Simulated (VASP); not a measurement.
# Bi3S (Fm-3m) in VASP: a series of runs, part 2 of 2

VASP 6.6.1. Earlier steps stand in the parts before.

### 4 Relaxation of cell and atoms, PBE

This run uses another cell than the first one, of 64.45 Å³/atom.

Contents of INCAR:

```
  PREC = Accurate
  ENCUT = 500
  EDIFF = 1E-7
  ISMEAR = 0
  SIGMA = 0.1
  LREAL = F
  LASPH = T
  NELM = 120
  ALGO = Normal
  ISIF = 3
  LWAVE = F
  LCHARG = F
  GGA = PE
  IBRION = 2
  NSW = 90
  EDIFFG = -0.04
  GGA_COMPAT = F
  NELMIN = 4
```

Contents of KPOINTS:

```
regular mesh
0
Gamma
  4 4 4
```

Contents of POSCAR:

```
Bi3S
1.0
    0.0000000000      5.0514981100      5.0514981100
    5.0514981100      0.0000000000      5.0514981100
    5.0514981100      5.0514981100      0.0000000000
Bi S
3 1
Direct
    0.0000000000      0.0000000000      0.0000000000
    0.2500000000      0.2500000000      0.2500000000
    0.7500000000      0.7500000000      0.7500000000
    0.5000000000      0.5000000000      0.5000000000
```

Potentials or basis: VASP PAW PBE potentials, release 64 (Bi_d, S).

The run is started by

```bash
> cat potpaw_PBE.64/Bi_d/POTCAR potpaw_PBE.64/S/POTCAR > POTCAR
> mpirun -np 1 vasp_std > vasp.out
```

OUTCAR:

```text
PREC = Accurate
   ENCUT = 500
   EDIFF = 1E-7
   ISMEAR = 0
   LREAL = F
   LASPH = T
   NELM = 120
   ISIF = 3
   GGA = PE
   IBRION = 2
   NSW = 90
   EDIFFG = -0.04
   NELMIN = 4

 ion  position               nearest neighbor table
   1  0.000  0.000  0.000-
   2  0.250  0.250  0.250-
   3  0.750  0.750  0.750-
   4  0.500  0.500  0.500-

  LATTYP: Found a face centered cubic cell.
 ALAT       =    10.1029962200

  Lattice vectors:

 A1 = (   0.0000000000,   5.0514981100,   5.0514981100)
 A2 = (   5.0514981100,   0.0000000000,   5.0514981100)
 A3 = (   5.0514981100,   5.0514981100,   0.0000000000)

Analysis of symmetry for initial positions (statically):
=====================================================================
 Subroutine PRICEL returns:
 Original cell was already a primitive cell.

 Routine SETGRP: Setting up the symmetry group for a
 face centered cubic supercell.

 Subroutine GETGRP returns: Found 48 space group operations
 (whereof 48 operations were pure point group operations)
 out of a pool of 48 trial point group operations.

The static configuration has the point symmetry O_h .

Analysis of symmetry for dynamics (positions and initial velocities):
=====================================================================
 Subroutine PRICEL returns:
 Original cell was already a primitive cell.

 Routine SETGRP: Setting up the symmetry group for a
 face centered cubic supercell.

 Subroutine GETGRP returns: Found 48 space group operations
 (whereof 48 operations were pure point group operations)
 out of a pool of 48 trial point group operations.

The dynamic configuration has the point symmetry O_h .

 Subroutine INISYM returns: Found 48 space group operations
 (whereof 48 operations are pure point group operations),
 and found     1 'primitive' translations

----------------------------------------------------------------------------------------

                                     Primitive cell

  volume of cell :     257.8046

  direct lattice vectors                    reciprocal lattice vectors
     0.000000000  5.051498110  5.051498110    -0.098980538  0.098980538  0.098980538
     5.051498110  0.000000000  5.051498110     0.098980538 -0.098980538  0.098980538
     5.051498110  5.051498110  0.000000000     0.098980538  0.098980538 -0.098980538

  length of vectors
     7.143897137  7.143897137  7.143897137     0.171439321  0.171439321  0.171439321

  position of ions in fractional coordinates (direct lattice)
     0.000000000  0.000000000  0.000000000
     0.250000000  0.250000000  0.250000000
     0.750000000  0.750000000  0.750000000
     0.500000000  0.500000000  0.500000000

  ion indices of the primitive-cell ions
   primitive index   ion index
                 1           1
                 2           2
                 3           3
                 4           4

----------------------------------------------------------------------------------------

 KPOINTS: regular mesh

Automatic generation of k-mesh.
 Grid dimensions read from file:
 generate k-points for:    4    4    4

 Generating k-lattice:

  Cartesian coordinates                     Fractional coordinates (reciprocal lattice)
    -0.024745134  0.024745134  0.024745134     0.250000000  0.000000000  0.000000000
     0.024745134 -0.024745134  0.024745134     0.000000000  0.250000000  0.000000000
     0.024745134  0.024745134 -0.024745134     0.000000000  0.000000000  0.250000000

  Length of vectors
     0.042859830  0.042859830  0.042859830

  Shift w.r.t. Gamma in fractional coordinates (k-lattice)
     0.000000000  0.000000000  0.000000000

 Subroutine IBZKPT returns following result:
 ===========================================

 Found      8 irreducible k-points:

 Following reciprocal coordinates:
            Coordinates               Weight
  0.000000  0.000000  0.000000      1.000000
  0.250000  0.000000  0.000000      8.000000
  0.500000  0.000000  0.000000      4.000000
  0.250000  0.250000  0.000000      6.000000
  0.500000  0.250000  0.000000     24.000000
 -0.250000  0.250000  0.000000     12.000000
  0.500000  0.500000  0.000000      3.000000
 -0.250000  0.500000  0.250000      6.000000
   k-points           NKPTS =      8   k-points in BZ     NKDIM =      8   number of bands    NBANDS=     30
   number of dos      NEDOS =    301   number of ions     NIONS =      4
   total plane-waves  NPLWV = 157464
   dimension x,y,z NGX =    54 NGY =   54 NGZ =   54
   dimension x,y,z NGXF=   108 NGYF=  108 NGZF=  108
   ions per type =               3   1
   NGX,Y,Z   is equivalent  to a cutoff of  12.57, 12.57, 12.57 a.u.
   NGXF,Y,Z  is equivalent  to a cutoff of  25.13, 25.13, 25.13 a.u.
 SYSTEM =  unknown system
   PREC   = accura    normal or accurate (medium, high low for compatibility)
   ISTART =      0    job   : 0-new  1-cont  2-samecut
   ICHARG =      2    charge: 1-file 2-atom 10-const
   ISPIN  =      1    spin polarized calculation?
   LNONCOLLINEAR =      F non collinear calculations
   LSORBIT =      F    spin-orbit coupling
   LASPH  =      T    aspherical Exc in radial PAW
   ENCUT  =  500.0 eV  36.75 Ry    6.06 a.u.  13.02 13.02 13.02*2*pi/ulx,y,z
   NELM   =    120;   NELMIN=  4; NELMDL= -5     # of ELM steps
   EDIFF  = 0.1E-06   stopping-criterion for ELM
   LREAL  =      F    real-space projection
   EDIFFG = -.4E-01   stopping-criterion for IOM
   NSW    =     90    number of steps for IOM
   IBRION =      2    ionic relax: 0-MD 1-quasi-New 2-CG
   NFREE  =      1    steps in history (QN), initial steepest desc. (CG)
   ISIF   =      3    stress and relaxation
   ISYM   =      2    0-nonsym 1-usesym 2-fastsym
   POTIM  = 0.5000    time-step for ionic-motion
   TEBEG  =    0.0;   TEEND  =   0.0 temperature during run
   PSTRESS=    0.0 pullay stress
   NELECT =      51.0000    total number of electrons
   NUPDOWN=      -1.0000    fix difference up-down
   EMIN   =  10.00;   EMAX   =-10.00  energy-range for DOS
   EFERMI =   0.00;   METHOD = LEGACY
   ISMEAR =     0;   SIGMA  =   0.10  broadening in eV -4-tet -1-fermi 0-gaus
   EFERMI_NEDOS =   21; number of points for ismear=-14 and -15
   IALGO  =     38    algorithm
   IMIX   =      4    mixing-type and parameters
     AMIX     =   0.40;   BMIX     =  1.00
     AMIX_MAG =   1.60;   BMIX_MAG =  1.00
  volume/ion in A,a.u.               =      64.45       434.94
  Fermi-wavevector in a.u.,A,eV,Ry     =   0.953897  1.802603 12.380199  0.909919
  Thomas-Fermi vector in A             =   2.082594
   LORBIT       =      0    0 simple, 1 ext, 2 COOP (PROOUT), +10 PAW based schemes
   GGA     = PE    functional components
   LHFCALC =     F    Hartree Fock is set to
   AEXX    =    0.0000 exact exchange contribution
   IVDW    =     0    specifies the selected vdW correction
   LEPSILON=     F    determine dielectric tensor
   LRPA    =     F    only Hartree local field effects (RPA)
 conjugate gradient relaxation of ions
 non-spin polarized calculation
 Gauss-broadening in eV      SIGMA  =   0.10
  energy-cutoff  :      500.00
  volume of cell :      257.80
 maximum number of plane-waves:      6620
 NGX is ok and might be reduce to    54

--------------------------------------- Ionic step        1  -------------------------------------------

 number of electron      51.0000016 magnetization

 Free energy of the ion-electron system (eV)
  ---------------------------------------------------
  ext. energy  EPLUGINS =         0.00000000
  ---------------------------------------------------
  free energy    TOTEN  =        -8.27313714 eV

  energy without entropy =       -8.22907509  energy(sigma->0) =       -8.25110611

------------------------ aborting loop because EDIFF is reached ----------------------------------------

  FORCE on cell =-STRESS in cart. coord.  units (eV):
  Direction    XX          YY          ZZ          XY          YZ          ZX
  --------------------------------------------------------------------------------------
  -------------------------------------------------------------------------------------
  Total      -10.1679943    -10.1679943    -10.1679943      0.0000000      0.0000000      0.0000000
  in kB      -63.1910100    -63.1910100    -63.1910100      0.0000000      0.0000000      0.0000000
  external PRESSURE =     -63.1910100 kB  Pullay stress =       0.0000000 kB
[... 911 lines left out ...]
     29       7.9858      0.00000
     30       8.0140      0.00000

[... ionic steps 4 to 9 ...]

--------------------------------------- Ionic step       10  -------------------------------------------

 number of electron      50.9999998 magnetization

------------------------ aborting loop because EDIFF is reached ----------------------------------------
[... 71 lines left out ...]
--------------------------------------- Ionic step       12  -------------------------------------------

 number of electron      50.9999996 magnetization

 Free energy of the ion-electron system (eV)
  ---------------------------------------------------
  ext. energy  EPLUGINS =         0.00000000
  ---------------------------------------------------
  free energy    TOTEN  =       -15.39211410 eV

  energy without entropy =      -15.38176066  energy(sigma->0) =      -15.38693738

 E-fermi :   7.4314     XC(G=0): -10.3808

 val. band max:        7.4164713394   @ k =  -0.2500   0.5000   0.2500
 cond. band min:       7.9087361182   @ k =  -0.2500   0.2500   0.0000
 fundamental gap:      0.4922647788
 Fermi energy:         7.4313625610
[... 293 lines left out ...]
  FREE ENERGIE OF THE ION-ELECTRON SYSTEM (eV)
  ---------------------------------------------------
  free  energy   TOTEN  =       -15.3921141037 eV

  energy  without entropy=      -15.3817606585  energy(sigma->0) =      -15.38693738

 reached required accuracy - stopping structural energy minimisation
```

Wall time 40 min (1 thread of Intel Xeon 8259CL, shared host); peak memory 0.49 GiB.

Results:

```yaml
Free_energy: -15.3921 eV
Relaxed_volume: 27.40 Å³/atom
Relaxed_cell: a = 5.372 Å, b = 5.372 Å, c = 5.372 Å, α = 60.00°, β = 60.00°, γ = 60.00°
Space_group_after_relaxing_to_0.1_Å: Fm-3m (No. 225)
Pressure_after_relaxing: 0.0 GPa
Band_gap_on_the_k_mesh: zero (an odd number of electrons rules out a gap without spin polarisation)
```

Final structure:
```cif
data_structure
_symmetry_space_group_name_H-M 'P 1'
_symmetry_Int_Tables_number 1
_cell_length_a 5.3718
_cell_length_b 5.3718
_cell_length_c 5.3718
_cell_angle_alpha 60.000
_cell_angle_beta 60.000
_cell_angle_gamma 60.000
_cell_volume 109.61
loop_
_atom_site_label
_atom_site_type_symbol
_atom_site_fract_x
_atom_site_fract_y
_atom_site_fract_z
_atom_site_occupancy
Bi1 Bi 0.00000 0.00000 0.00000 1
Bi2 Bi 0.25000 0.25000 0.25000 1
Bi3 Bi 0.75000 0.75000 0.75000 1
S1 S 0.50000 0.50000 0.50000 1
```

Levels at points of the mesh, in eV from the Fermi level:
| k point | band 22 | band 23 | band 24 | band 25 | band 26 | band 27 | band 28 | band 29 |
| --- | --- | --- | --- | --- | --- | --- | --- | --- |
| (0.00, 0.00, 0.00) | -2.65 | -2.05 | -2.05 | -2.05 | -1.61 | -1.61 | -1.61 | 4.26 |
| (0.50, 0.00, 0.00) | -2.99 | -2.99 | -1.88 | -1.50 | 1.13 | 1.13 | 2.17 | 2.63 |
| (0.50, 0.50, 0.00) | -1.36 | -0.81 | -0.26 | -0.26 | 1.27 | 1.57 | 1.57 | 2.56 |

Caveat: the volume moved by over 15 % at a fixed basis, so the end points are rough; spin-orbit coupling is left out, which moves the levels of the heavy elements.

### 5 Overview

```tsv
task	cell	gap on the mesh (eV)	pressure (GPa)
single point	a = 5.372 Å, angles 60.0°, 4 atoms	none	-0.1
single point	a = 7.144 Å, angles 60.0°, 4 atoms	none	-6.5
relaxation of cell and atoms	relaxed from a = 7.144 Å, angles 60.0°, 4 atoms	none	0.0
```

Alike in all rows: level PBE; potentials or basis VASP PAW PBE potentials, release 64 (Bi_d, S); no spin polarisation; k mesh 4 × 4 × 4; cutoff (eV) 500; smearing gaussian 0.1 eV.

Caveats: spin-orbit coupling is left out, which moves the levels of the heavy elements; the cell stands under tension (at least some runs); the volume moved by over 15 % at a fixed basis, so the end points are rough (at least some runs).

Total energies depend on the potentials used, so only differences within one code and one set of settings carry meaning.

The gap in the log of VASP goes by the Fermi energy; the results here count the filled bands.